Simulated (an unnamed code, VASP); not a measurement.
**H4RuCl: VASP beside the unnamed code**

```
H Ru Cl
1.0
     3.95558    0.00000    0.00000
     0.00000    3.95558    0.00000
     0.00000    0.00000    3.95558
H Ru Cl
4 1 1
Direct
  0.14800 0.14800 0.14800
  0.14800 0.85200 0.85200
  0.85200 0.85200 0.14800
  0.85200 0.14800 0.85200
  0.00000 0.00000 0.00000
  0.50000 0.50000 0.50000
```

Change from the starting cell: species swapped into the H4BrN type (P-43m, No. 215).

Alike in both runs: task relaxation of cell and atoms; functional PBE; k mesh 4 × 4 × 4; occupations gaussian, width 0.1 eV; collinear spin.

```csv
,VASP,unnamed code
version,VASP 6.6.1,unnamed code
potentials or method,"VASP PAW PBE potentials, release 64 (H, Ru_pv, Cl), cutoff 600 eV","scalar-relativistic, plane waves, PAW"
valence electrons in the cell,25,27
```

|  | VASP | unnamed code | unnamed code less VASP |
| --- | --- | --- | --- |
| gap on the k mesh at the Fermi level, each at its own relaxed structure (eV) | none | none | - |
| net moment per atom (μB) | 0.17 | 0.17 | 0.000 |
| size of the moment on the site where the two differ most (μB) | 0.98 | 0.47 | -0.510 |
| relaxed volume (Å³/atom) | 12.47 | 12.66 | +0.187 |
| relaxed cell length with the largest relative difference (Å) | 4.214 | 4.235 | +0.0210 |

Site moments also hang on the region over which each program counts them. A gap of «none» marks a metal or a gap that the smearing closes. VASP's potentials hold 25 valence electrons a cell and the unnamed code's 27, so a difference there can come from the potentials and not from the codes.

The k mesh is coarse, so the values compare programs but aren't converged. Noted on VASP's run: the volume moved by over 15 %.

How long it took:

|  | VASP | unnamed code |
| --- | --- | --- |
| wall time | not given | 28 s |
| run on | 1 core | 1 thread |
| processor | Intel Xeon 6975P-C (Granite Rapids) | Arm Neoverse V2 |
| launch command | `mpirun -np 1 vasp_std > vasp.out` | `dft run input.yaml --threads 1 --pin off --max-ram 2560MiB --backend cpu --events-out ev --progress --plain --runs-dir out` |

Each time is that of a single run on a host shared with other jobs, which can slow it. The unnamed code's time covers its whole relaxation, of 8 steps. The unnamed code was a development build. These times show the scale of the cost.
